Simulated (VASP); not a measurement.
A run of VASP 6.6.1 is set up as follows.

File INCAR:

```
PREC = Accurate
ENCUT = 520
EDIFF = 1E-6
ISMEAR = 0
SIGMA = 0.05
LREAL = F
LASPH = T
NELM = 100
ALGO = Normal
ISIF = 2
LWAVE = F
LCHARG = T
GGA = PE
LELF = T
LVHAR = T
NBANDS = 14
```

Contents of KPOINTS:

```
regular mesh
0
Gamma
  14 14 14
```

File POSCAR:

```
CoO
1.0
    0.0000000000      2.0508950807      2.0508950807
    2.0508950807      0.0000000000      2.0508950807
    2.0508950807      2.0508950807      0.0000000000
Co O
1 1
Direct
    0.0000000000      0.0000000000      0.0000000000
    0.5000000000      0.5000000000      0.5000000000
```

Potentials or basis: VASP PAW PBE potentials, release 64 (Co, O).

Command:

```bash
$ cat potpaw_PBE.64/Co/POTCAR potpaw_PBE.64/O/POTCAR > POTCAR
$ mpirun -np 1 vasp_std > vasp.out
```

Question: Estimate the pressure.

Answer: 0.1 GPa.

Caveat: an odd number of electrons without spin polarisation forces a metal; a magnetic or distorted state may lie lower; the run has no spin polarisation; semilocal functionals often make such compounds metallic where correlation or magnetic order opens a gap, which also shifts bond lengths. Spin polarisation is off, so any magnetic state and its effect on volume and gap are missing.

The PBE single point behind this (2 atoms in its input) needed 29 s (wall time) on one MPI rank of AMD EPYC 7R13. The host was shared with other jobs.
